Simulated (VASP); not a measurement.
# Re (Im-3m) in VASP: notebook

The runs below take Re through single point, with r2SCAN, PBE.

Everything below comes from runs of VASP 6.6.1. Logs are shortened: lines on timing, memory, paths and dates and some standing lists are left out, and cuts for length are marked.

### 1 The cell of the first run

Symmetry: Im-3m, No. 229, cubic system. Conventional cell: a = 3.114 Å, b = 3.114 Å, c = 3.114 Å, α = 90.00°, β = 90.00°, γ = 90.00°. Re (site symmetry m-3m) has 14 Re at 2.70 to 3.11 Å within 3.6 Å.

This isn't the form of Re at room conditions, which is hcp.

### 2 Single point, r2SCAN

POSCAR

```
Re
1.0
   -1.5570899009      1.5570899009      1.5570899009
    1.5570899009     -1.5570899009      1.5570899009
    1.5570899009      1.5570899009     -1.5570899009
Re
1
Direct
    0.0000000000      0.0000000000      0.0000000000
```

INCAR.step1

```
SYSTEM = Re
PREC = Accurate ; ENCUT = 660
ISMEAR = -1 ; SIGMA = 0.05
LREAL = .False. ; LASPH = .True.
NELM = 120 ; NBANDS = 10
GGA = PE ; ALGO = Normal
EDIFF = 1E-5 ; LWAVE = .True.
LCHARG = .False. ; GGA_COMPAT = .False.
```

INCAR.step2

```
SYSTEM = Re
PREC = Accurate ; ENCUT = 660
EDIFF = 1E-6 ; ISMEAR = -1
SIGMA = 0.05 ; LREAL = .False.
LASPH = .True. ; NELM = 120
ALGO = Normal ; ISIF = 2
LWAVE = .False. ; LCHARG = .True.
METAGGA = R2SCAN ; LMIXTAU = .True.
LELF = .True. ; LVHAR = .True.
NBANDS = 10 ; ISTART = 1
GGA_COMPAT = .False.
```

KPOINTS

```
Automatic mesh
0
Gamma
  15 15 15
  0 0 0
```

Potentials or basis: VASP PAW PBE potentials, release 64 (Re).

Launch:

```sh
$ cat potpaw_PBE.64/Re/POTCAR > POTCAR
$ cp INCAR.step1 INCAR
$ mpirun -np 1 vasp_std > vasp.out
$ cp INCAR.step2 INCAR
$ mpirun -np 1 vasp_std > vasp.out
```

OUTCAR:

```text
SYSTEM = Re
   PREC = Accurate
   ENCUT = 660
   EDIFF = 1E-6
   ISMEAR = -1
   LREAL = .False.
   LASPH = .True.
   NELM = 120
   ISIF = 2
   METAGGA = R2SCAN
   ISTART = 1

 ion  position               nearest neighbor table
   1  0.000  0.000  0.000-

  LATTYP: Found a body centered cubic cell.
 ALAT       =     3.1141798018

  Lattice vectors:

 A1 = (  -1.5570899009,   1.5570899009,   1.5570899009)
 A2 = (   1.5570899009,  -1.5570899009,   1.5570899009)
 A3 = (   1.5570899009,   1.5570899009,  -1.5570899009)

Analysis of symmetry for initial positions (statically):
=====================================================================
 Subroutine PRICEL returns:
 Original cell was already a primitive cell.

 Routine SETGRP: Setting up the symmetry group for a
 body centered cubic supercell.

 Subroutine GETGRP returns: Found 48 space group operations
 (whereof 48 operations were pure point group operations)
 out of a pool of 48 trial point group operations.

The static configuration has the point symmetry O_h .

Analysis of symmetry for dynamics (positions and initial velocities):
=====================================================================
 Subroutine PRICEL returns:
 Original cell was already a primitive cell.

 Routine SETGRP: Setting up the symmetry group for a
 body centered cubic supercell.

 Subroutine GETGRP returns: Found 48 space group operations
 (whereof 48 operations were pure point group operations)
 out of a pool of 48 trial point group operations.

The dynamic configuration has the point symmetry O_h .

 Subroutine INISYM returns: Found 48 space group operations
 (whereof 48 operations are pure point group operations),
 and found     1 'primitive' translations

----------------------------------------------------------------------------------------

                                     Primitive cell

  volume of cell :      15.1008

  direct lattice vectors                    reciprocal lattice vectors
    -1.557089901  1.557089901  1.557089901     0.000000000  0.321111838  0.321111838
     1.557089901 -1.557089901  1.557089901     0.321111838  0.000000000  0.321111838
     1.557089901  1.557089901 -1.557089901     0.321111838  0.321111838  0.000000000

  length of vectors
     2.696958820  2.696958820  2.696958820     0.454120716  0.454120716  0.454120716

  position of ions in fractional coordinates (direct lattice)
     0.000000000  0.000000000  0.000000000

  ion indices of the primitive-cell ions
   primitive index   ion index
                 1           1

----------------------------------------------------------------------------------------

 KPOINTS: Automatic mesh

Automatic generation of k-mesh.
 Grid dimensions read from file:
 generate k-points for:   15   15   15

 Generating k-lattice:

  Cartesian coordinates                     Fractional coordinates (reciprocal lattice)
     0.000000000  0.021407456  0.021407456     0.066666667  0.000000000  0.000000000
     0.021407456  0.000000000  0.021407456     0.000000000  0.066666667  0.000000000
     0.021407456  0.021407456  0.000000000     0.000000000  0.000000000  0.066666667

  Length of vectors
     0.030274714  0.030274714  0.030274714

  Shift w.r.t. Gamma in fractional coordinates (k-lattice)
     0.000000000  0.000000000  0.000000000

 Subroutine IBZKPT returns following result:
 ===========================================

 Found    120 irreducible k-points:

 Following reciprocal coordinates:
            Coordinates               Weight
  0.000000  0.000000  0.000000      1.000000
  0.066667  0.000000  0.000000     12.000000
  0.133333  0.000000  0.000000     12.000000
  0.200000  0.000000  0.000000     12.000000
  0.266667  0.000000  0.000000     12.000000
  0.333333  0.000000  0.000000     12.000000
[... 16 lines left out ...]
  0.333333  0.200000  0.000000     48.000000
  0.400000  0.200000  0.000000     24.000000
 [... further k-points ...]
   k-points           NKPTS =    120   k-points in BZ     NKDIM =    120   number of bands    NBANDS=     10
   number of dos      NEDOS =    301   number of ions     NIONS =      1
   total plane-waves  NPLWV =  13824
   dimension x,y,z NGX =    24 NGY =   24 NGZ =   24
   dimension x,y,z NGXF=    48 NGYF=   48 NGZF=   48
   ions per type =               1
   NGX,Y,Z   is equivalent  to a cutoff of  14.79, 14.79, 14.79 a.u.
   NGXF,Y,Z  is equivalent  to a cutoff of  29.59, 29.59, 29.59 a.u.
 SYSTEM =  Re
   PREC   = accura    normal or accurate (medium, high low for compatibility)
   ISTART =      1    job   : 0-new  1-cont  2-samecut
   ICHARG =      0    charge: 1-file 2-atom 10-const
   ISPIN  =      1    spin polarized calculation?
   LNONCOLLINEAR =      F non collinear calculations
   LSORBIT =      F    spin-orbit coupling
   LASPH  =      T    aspherical Exc in radial PAW
   ENCUT  =  660.0 eV  48.51 Ry    6.96 a.u.   5.65  5.65  5.65*2*pi/ulx,y,z
   NELM   =    120;   NELMIN=  2; NELMDL=  0     # of ELM steps
   EDIFF  = 0.1E-05   stopping-criterion for ELM
   LREAL  =      F    real-space projection
   EDIFFG = 0.1E-04   stopping-criterion for IOM
   NSW    =      0    number of steps for IOM
   IBRION =     -1    ionic relax: 0-MD 1-quasi-New 2-CG
   NFREE  =      0    steps in history (QN), initial steepest desc. (CG)
   ISIF   =      2    stress and relaxation
   ISYM   =      2    0-nonsym 1-usesym 2-fastsym
   POTIM  = 0.5000    time-step for ionic-motion
   TEBEG  =    0.0;   TEEND  =   0.0 temperature during run
   PSTRESS=    0.0 pullay stress
   NELECT =       7.0000    total number of electrons
   NUPDOWN=      -1.0000    fix difference up-down
   EMIN   =  10.00;   EMAX   =-10.00  energy-range for DOS
   EFERMI =   0.00;   METHOD = LEGACY
   ISMEAR =    -1;   SIGMA  =   0.05  broadening in eV -4-tet -1-fermi 0-gaus
   EFERMI_NEDOS =   21; number of points for ismear=-14 and -15
   IALGO  =     38    algorithm
   IMIX   =      4    mixing-type and parameters
     AMIX     =   0.40;   BMIX     =  1.00
     AMIX_MAG =   1.60;   BMIX_MAG =  1.00
  volume/ion in A,a.u.               =      15.10       101.91
  Fermi-wavevector in a.u.,A,eV,Ry     =   1.266992  2.394267 21.841002  1.605268
  Thomas-Fermi vector in A             =   2.400163
   LORBIT       =      0    0 simple, 1 ext, 2 COOP (PROOUT), +10 PAW based schemes
   METAGGA = R2SCAN    functional components
   LHFCALC =     F    Hartree Fock is set to
   AEXX    =    0.0000 exact exchange contribution
   IVDW    =     0    specifies the selected vdW correction
   LEPSILON=     F    determine dielectric tensor
   LRPA    =     F    only Hartree local field effects (RPA)
 non-spin polarized calculation
  energy-cutoff  :      660.00
  volume of cell :       15.10
 maximum number of plane-waves:       603
   NGX = 11   NGY = 11   NGZ = 11

 number of electron       7.0000000 magnetization

 Free energy of the ion-electron system (eV)
  ---------------------------------------------------
  ext. energy  EPLUGINS =         0.00000000
  ---------------------------------------------------
  free energy    TOTEN  =       -52.16209252 eV

  energy without entropy =      -52.15167970  energy(sigma->0) =      -52.15688611

 E-fermi :   8.3415     XC(G=0): -14.8242

 val. band max:        8.3367020563   @ k =   0.2000   0.2000   0.0000
 cond. band min:       8.3509294909   @ k =  -0.4667  -0.4667   0.0667
 fundamental gap:      0.0142274346
 Fermi energy:         8.3414775653

 k-point     1 :       0.0000    0.0000    0.0000
  band No.  band energies     occupation
      1      -2.7919      2.00000
      2       5.5220      2.00000
      3       5.5220      2.00000
      4       5.5220      2.00000
      5       9.2536      0.00000
      6       9.2536      0.00000
      7      24.5618      0.00000
      8      24.5618      0.00000
      9      24.5618      0.00000
     10      36.7832      0.00000

 k-point     2 :       0.0667    0.0000    0.0000
  band No.  band energies     occupation
      1      -2.5698      2.00000
      2       5.3983      2.00000
      3       5.5011      2.00000
      4       5.7336      2.00000
      5       9.0682      0.00000
      6       9.2583      0.00000
      7      24.7276      0.00000
      8      24.9338      0.00000
      9      25.0085      0.00000
     10      34.9823      0.00000

 k-point     3 :       0.1333    0.0000    0.0000
  band No.  band energies     occupation
      1      -1.9371      2.00000
      2       5.0649      2.00000
      3       5.3994      2.00000
      4       6.3576      2.00000
      5       8.7057      0.00137
      6       9.2832      0.00000
      7      25.0557      0.00000
      8      25.9805      0.00000
      9      26.0061      0.00000
     10      32.7749      0.00000

 k-point     4 :       0.2000    0.0000    0.0000
  band No.  band energies     occupation
      1      -1.0121      2.00000
      2       4.6109      2.00000
      3       5.1963      2.00000
      4       7.3583      2.00000
      5       8.5166      0.05845
      6       9.3523      0.00000
      7      24.9583      0.00000
      8      26.2419      0.00000
      9      27.6686      0.00000
     10      31.7590      0.00000
[... 222 lines left out ...]
 k-point    22 :       0.2667    0.2000   -0.0000
  band No.  band energies     occupation
      1       1.8157      2.00000
      2       3.7008      2.00000
      3       4.7779      2.00000
      4       8.6258      0.00676
      5      10.0248      0.00000
      6      13.0173      0.00000
      7      20.0150      0.00000
      8      23.3279      0.00000
      9      25.7551      0.00000
     10      30.4347      0.00000

 k-point    23 :       0.3333    0.2000    0.0000
  band No.  band energies     occupation
      1       1.8775      2.00000
      2       3.5855      2.00000
      3       5.4160      2.00000
      4       8.9023      0.00003
      5      10.1622      0.00000
      6      14.6338      0.00000
      7      18.1141      0.00000
      8      22.1104      0.00000
      9      25.2068      0.00000
     10      31.7141      0.00000

 k-point    24 :       0.4000    0.2000    0.0000
  band No.  band energies     occupation
      1       1.8560      2.00000
      2       3.5522      2.00000
      3       5.7195      2.00000
      4       8.9648      0.00001
      5      10.3301      0.00000
      6      15.4617      0.00000
      7      17.1751      0.00000
      8      21.5735      0.00000
      9      25.0324      0.00000
     10      32.5793      0.00000

 [... further k-points ...]

------------------------ aborting loop because EDIFF is reached ----------------------------------------

  FORCE on cell =-STRESS in cart. coord.  units (eV):
  Direction    XX          YY          ZZ          XY          YZ          ZX
  --------------------------------------------------------------------------------------
  -------------------------------------------------------------------------------------
  Total       -0.5634304     -0.5634304     -0.5634304     -0.0000000     -0.0000000      0.0000000
  in kB      -59.7791624    -59.7791624    -59.7791624     -0.0000000     -0.0000000      0.0000000
  external PRESSURE =     -59.7791624 kB  Pullay stress =       0.0000000 kB

 VOLUME and BASIS-vectors are now :
 -----------------------------------------------------------------------------
  energy-cutoff  :      660.00
  volume of cell :       15.10
      direct lattice vectors                 reciprocal lattice vectors
    -1.557089901  1.557089901  1.557089901     0.000000000  0.321111838  0.321111838
     1.557089901 -1.557089901  1.557089901     0.321111838  0.000000000  0.321111838
     1.557089901  1.557089901 -1.557089901     0.321111838  0.321111838  0.000000000

 POSITION                                       TOTAL-FORCE (eV/Angst)
 -----------------------------------------------------------------------------------
      0.00000      0.00000      0.00000        -0.000000      0.000000      0.000000
 -----------------------------------------------------------------------------------
    total drift:                                0.000000      0.000000      0.000000

  FREE ENERGIE OF THE ION-ELECTRON SYSTEM (eV)
  ---------------------------------------------------
  free  energy   TOTEN  =       -52.1620925242 eV

  energy  without entropy=      -52.1516797018  energy(sigma->0) =      -52.15688611
```

It took 42 s on 1 thread of Intel Xeon 8481C, shared host; peak memory 0.17 GiB.

What came out:

| Quantity | Value |
| --- | --- |
| Free energy | -52.1621 eV |
| Pressure | -6.0 GPa |
| Band gap on the k mesh | zero (an odd number of electrons rules out a gap without spin polarisation) |

Caveat: the cell stands under tension; the PAW data sets were made with another functional, which shifts forces and pressure a little; spin-orbit coupling is left out, which moves the levels of the heavy elements.

### 3 Single point, PBE

INCAR

```
PREC = Accurate
ENCUT = 600
EDIFF = 1E-6
ISMEAR = -1
SIGMA = 0.05
LREAL = F
LASPH = T
NELM = 120
ALGO = Normal
ISIF = 2
LWAVE = F
LCHARG = F
GGA = PE
NBANDS = 10
GGA_COMPAT = F
```

KPOINTS

```
Automatic mesh
0
Gamma
  11 11 11
```

POSCAR is that of step 2.

Potentials or basis: VASP PAW PBE potentials, release 64 (Re).

Launch:

```sh
$ cat potpaw_PBE.64/Re/POTCAR > POTCAR
$ mpirun -np 1 vasp_std > vasp.out
```

Wall time 9.6 s (1 thread of Intel Xeon 8481C, shared host); peak memory 0.14 GiB.

Results (log left out):

```yaml
Free_energy: -12.1153 eV
Pressure: -0.7 GPa
Band_gap_on_the_k_mesh: zero (an odd number of electrons rules out a gap without spin polarisation)
```

Levels at points of the mesh, in eV from the Fermi level:
| k point | band 1 | band 2 | band 3 | band 4 | band 5 | band 6 |
| --- | --- | --- | --- | --- | --- | --- |
| (0.00, 0.00, 0.00) | -10.63 | -2.68 | -2.68 | -2.68 | 0.70 | 0.70 |

Caveat: spin-orbit coupling is left out, which moves the levels of the heavy elements.
